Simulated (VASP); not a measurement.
# GaAs (F-43m) in VASP: single point with PBE

Aim: the single point of GaAs with PBE.

Program: VASP 6.6.1. These are calculated values, not measurements. Logs are shortened: lines on timing, memory, paths and dates and some standing lists are left out, and cuts for length are marked.

### Step 1. The cell of the first run

It takes space group F-43m (No. 216, cubic). The conventional cell has a = 5.670 Å, b = 5.670 Å, c = 5.670 Å, α = 90.00°, β = 90.00°, γ = 90.00°. Ga (site symmetry -43m) has 4 As at 2.46 Å within 3.2 Å. As (site symmetry -43m) has 4 Ga at 2.46 Å within 3.2 Å.

### Step 2. Single point, PBE

File INCAR:

```
SYSTEM = GaAs
ALGO = Normal ; EDIFF = 1E-6
ENCUT = 500 ; GGA = PE
GGA_COMPAT = .FALSE. ; ISIF = 2
ISMEAR = 0 ; LASPH = .TRUE.
LCHARG = .TRUE. ; LELF = .TRUE.
LREAL = .FALSE. ; LVHAR = .TRUE.
LWAVE = .FALSE. ; NBANDS = 16
NELM = 120 ; PREC = Accurate
SIGMA = 0.1
```

File KPOINTS:

```
k-points
0
G
  6 6 6
  0 0 0
```

File POSCAR:

```
GaAs
1.0
    0.0000000000      2.8350000000      2.8350000000
    2.8350000000      0.0000000000      2.8350000000
    2.8350000000      2.8350000000      0.0000000000
Ga As
1 1
Direct
    0.0000000000      0.0000000000      0.0000000000
    0.2500000000      0.2500000000      0.2500000000
```

Potentials or basis: VASP PAW PBE potentials, release 64 (Ga_d, As).

The run is started by

```sh
cat potpaw_PBE.64/Ga_d/POTCAR potpaw_PBE.64/As/POTCAR > POTCAR
mpirun -np 1 vasp_std > vasp.out
```

OUTCAR:

```text
SYSTEM = GaAs
   EDIFF = 1E-6
   ENCUT = 500
   GGA = PE
   ISIF = 2
   ISMEAR = 0
   LASPH = .TRUE.
   LREAL = .FALSE.
   NELM = 120
   PREC = Accurate

 ion  position               nearest neighbor table
   1  0.000  0.000  0.000-   2 2.46   2 2.46   2 2.46   2 2.46
   2  0.250  0.250  0.250-   1 2.46   1 2.46   1 2.46   1 2.46

  LATTYP: Found a face centered cubic cell.
 ALAT       =     5.6700000000

  Lattice vectors:

 A1 = (   0.0000000000,   2.8350000000,   2.8350000000)
 A2 = (   2.8350000000,   0.0000000000,   2.8350000000)
 A3 = (   2.8350000000,   2.8350000000,   0.0000000000)

Analysis of symmetry for initial positions (statically):
=====================================================================
 Subroutine PRICEL returns:
 Original cell was already a primitive cell.

 Routine SETGRP: Setting up the symmetry group for a
 face centered cubic supercell.

 Subroutine GETGRP returns: Found 24 space group operations
 (whereof 24 operations were pure point group operations)
 out of a pool of 48 trial point group operations.

The static configuration has the point symmetry T_d .

Analysis of symmetry for dynamics (positions and initial velocities):
=====================================================================
 Subroutine PRICEL returns:
 Original cell was already a primitive cell.

 Routine SETGRP: Setting up the symmetry group for a
 face centered cubic supercell.

 Subroutine GETGRP returns: Found 24 space group operations
 (whereof 24 operations were pure point group operations)
 out of a pool of 48 trial point group operations.

The dynamic configuration has the point symmetry T_d .

 Subroutine INISYM returns: Found 24 space group operations
 (whereof 24 operations are pure point group operations),
 and found     1 'primitive' translations

----------------------------------------------------------------------------------------

                                     Primitive cell

  volume of cell :      45.5711

  direct lattice vectors                    reciprocal lattice vectors
     0.000000000  2.835000000  2.835000000    -0.176366843  0.176366843  0.176366843
     2.835000000  0.000000000  2.835000000     0.176366843 -0.176366843  0.176366843
     2.835000000  2.835000000  0.000000000     0.176366843  0.176366843 -0.176366843

  length of vectors
     4.009295449  4.009295449  4.009295449     0.305476333  0.305476333  0.305476333

[... 70 lines left out ...]
   NELM   =    120;   NELMIN=  2; NELMDL= -5     # of ELM steps
   EDIFF  = 0.1E-05   stopping-criterion for ELM
   LREAL  =      F    real-space projection
   EDIFFG = 0.1E-04   stopping-criterion for IOM
   NSW    =      0    number of steps for IOM
   IBRION =     -1    ionic relax: 0-MD 1-quasi-New 2-CG
   NFREE  =      0    steps in history (QN), initial steepest desc. (CG)
   ISIF   =      2    stress and relaxation
   ISYM   =      2    0-nonsym 1-usesym 2-fastsym
   POTIM  = 0.5000    time-step for ionic-motion
   TEBEG  =    0.0;   TEEND  =   0.0 temperature during run
   PSTRESS=    0.0 pullay stress
   NELECT =      18.0000    total number of electrons
   NUPDOWN=      -1.0000    fix difference up-down
   EMIN   =  10.00;   EMAX   =-10.00  energy-range for DOS
   EFERMI =   0.00;   METHOD = LEGACY
   ISMEAR =     0;   SIGMA  =   0.10  broadening in eV -4-tet -1-fermi 0-gaus
   EFERMI_NEDOS =   21; number of points for ismear=-14 and -15
   IALGO  =     38    algorithm
   IMIX   =      4    mixing-type and parameters
     AMIX     =   0.40;   BMIX     =  1.00
     AMIX_MAG =   1.60;   BMIX_MAG =  1.00
  volume/ion in A,a.u.               =      22.79       153.76
  Fermi-wavevector in a.u.,A,eV,Ry     =   1.201165  2.269872 19.630444  1.442797
  Thomas-Fermi vector in A             =   2.336981
   LORBIT       =      0    0 simple, 1 ext, 2 COOP (PROOUT), +10 PAW based schemes
   GGA     = PE    functional components
   LHFCALC =     F    Hartree Fock is set to
   AEXX    =    0.0000 exact exchange contribution
   IVDW    =     0    specifies the selected vdW correction
   LEPSILON=     F    determine dielectric tensor
   LRPA    =     F    only Hartree local field effects (RPA)
 non-spin polarized calculation
 Gauss-broadening in eV      SIGMA  =   0.10
  energy-cutoff  :      500.00
  volume of cell :       45.57
 maximum number of plane-waves:      1173
 NGX is ok and might be reduce to    30

 number of electron      17.9999989 magnetization

 Free energy of the ion-electron system (eV)
  ---------------------------------------------------
  ext. energy  EPLUGINS =         0.00000000
  ---------------------------------------------------
  free energy    TOTEN  =        -8.23455338 eV

  energy without entropy =       -8.23454807  energy(sigma->0) =       -8.23455072

 E-fermi :   4.0974     XC(G=0):  -9.5447

 val. band max:        3.8597440995   @ k =   0.0000   0.0000   0.0000
 cond. band min:       4.3125915221   @ k =   0.0000   0.0000   0.0000
 fundamental gap:      0.4528474226
 Fermi energy:         4.0973559453

 k-point     1 :       0.0000    0.0000    0.0000
  band No.  band energies     occupation
      1     -10.9441      2.00000
      2     -10.9441      2.00000
      3     -10.9441      2.00000
      4     -10.8673      2.00000
      5     -10.8673      2.00000
      6      -8.8046      2.00000
[... 281 lines left out ...]
      3     -10.9004      2.00000
      4     -10.8817      2.00000
      5     -10.8604      2.00000
      6      -6.2935      2.00000
[... 8 lines left out ...]
     15      16.0090      0.00000
     16      17.1355      0.00000

------------------------ aborting loop because EDIFF is reached ----------------------------------------

  FORCE on cell =-STRESS in cart. coord.  units (eV):
  Direction    XX          YY          ZZ          XY          YZ          ZX
  --------------------------------------------------------------------------------------
  -------------------------------------------------------------------------------------
  Total        0.7905623      0.7905623      0.7905623      0.0000000      0.0000000      0.0000000
  in kB       27.7944135     27.7944135     27.7944135      0.0000000      0.0000000      0.0000000
  external PRESSURE =      27.7944135 kB  Pullay stress =       0.0000000 kB

 VOLUME and BASIS-vectors are now :
 -----------------------------------------------------------------------------
  energy-cutoff  :      500.00
  volume of cell :       45.57
      direct lattice vectors                 reciprocal lattice vectors
     0.000000000  2.835000000  2.835000000    -0.176366843  0.176366843  0.176366843
     2.835000000  0.000000000  2.835000000     0.176366843 -0.176366843  0.176366843
     2.835000000  2.835000000  0.000000000     0.176366843  0.176366843 -0.176366843

 POSITION                                       TOTAL-FORCE (eV/Angst)
 -----------------------------------------------------------------------------------
      0.00000      0.00000      0.00000        -0.000000     -0.000000      0.000000
      1.41750      1.41750      1.41750         0.000000      0.000000     -0.000000
 -----------------------------------------------------------------------------------
    total drift:                               -0.000000     -0.000000      0.000000

  FREE ENERGIE OF THE ION-ELECTRON SYSTEM (eV)
  ---------------------------------------------------
  free  energy   TOTEN  =        -8.2345533779 eV

  energy  without entropy=       -8.2345480691  energy(sigma->0) =       -8.23455072
```

stdout:

```text
POSCAR found type information on POSCAR GaAs
 POSCAR found :  2 types and       2 ions
 scaLAPACK will be used
 LDA part: xc-table for (Slater+PW92), standard interpolation
 POSCAR, INCAR and KPOINTS ok, starting setup
 FFT: planning ... GRIDC
 FFT: planning ... GRID_SOFT
 FFT: planning ... GRID
 WAVECAR not read
 entering main loop
```

Wall time 13 s (1 thread of Intel Xeon 8481C, shared host); peak memory 0.17 GiB.

Results:

```
Free energy            : -8.2346 eV
Pressure               : 2.8 GPa
Band gap on the k mesh : 0.45 eV
```

Caveat: semilocal functionals underestimate gaps, and a narrow one can read as zero.
